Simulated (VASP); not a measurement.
Si:

```
Si
1.0
    -3.32544    3.32544    1.92239
     3.32544   -3.32544    1.92239
     3.32544    3.32544   -1.92239
Si
4
Direct
  0.17880 0.17880 0.35760
  0.82120 0.82120 0.64240
  0.17880 0.82120 0.00000
  0.82120 0.17880 0.00000
```

```yaml
Program: VASP 6.6.1
Task: relaxation of cell and atoms
Functional: LDA
Potentials_or_basis: VASP PAW LDA potentials, release 64 (Si)
Cutoff: 600 eV
k_mesh: 10 × 10 × 10
Occupations: gaussian, width 0.01 eV
Spin: no spin polarisation
```

At the start: pressure -1.8 GPa; volume 21.26 Å³/atom.

Task: How do energy, volume and symmetry change on relaxing?

Result: Over 7 steps the energy falls by 2.6 meV/atom and the volume is 20.82 Å³/atom (-2.1 %); space group I4/mmm (No. 139, to 0.1 Å) before and after.

The path:
| step | energy change (eV) | largest force (eV/Å) | pressure (GPa) | volume (Å³) |
| --- | --- | --- | --- | --- |
| 1 | 0.0000 | 0.0213 | -1.80 | 85.04 |
| 2 | -0.0057 | 0.0412 | 1.28 | 82.12 |
| 3 | -0.0102 | 0.0158 | 0.00 | 83.27 |
| 4 | -0.0102 | 0.0166 | 0.03 | 83.23 |
| 5 | -0.0102 | 0.0086 | 0.04 | 83.23 |
| 6 | -0.0102 | 0.0022 | 0.04 | 83.23 |
| 7 | -0.0102 | 0.0004 | -0.02 | 83.28 |

Final structure:
```
CELL_PARAMETERS angstrom
-3.30344 3.30344 1.90778
3.30344 -3.30344 1.90778
3.30344 3.30344 -1.90778
ATOMIC_POSITIONS crystal
Si 0.17879 0.17879 0.35758
Si 0.82121 0.82121 0.64242
Si 0.17879 0.82121 0.00000
Si 0.82121 0.17879 0.00000
```

Time and hardware: the LDA cell relaxation behind this (4 atoms in its input) took 7 min on one MPI rank of Intel Xeon 8481C. The command was `mpirun -np 1 vasp_std > vasp.out`. The host was shared with other jobs, which can slow a run.
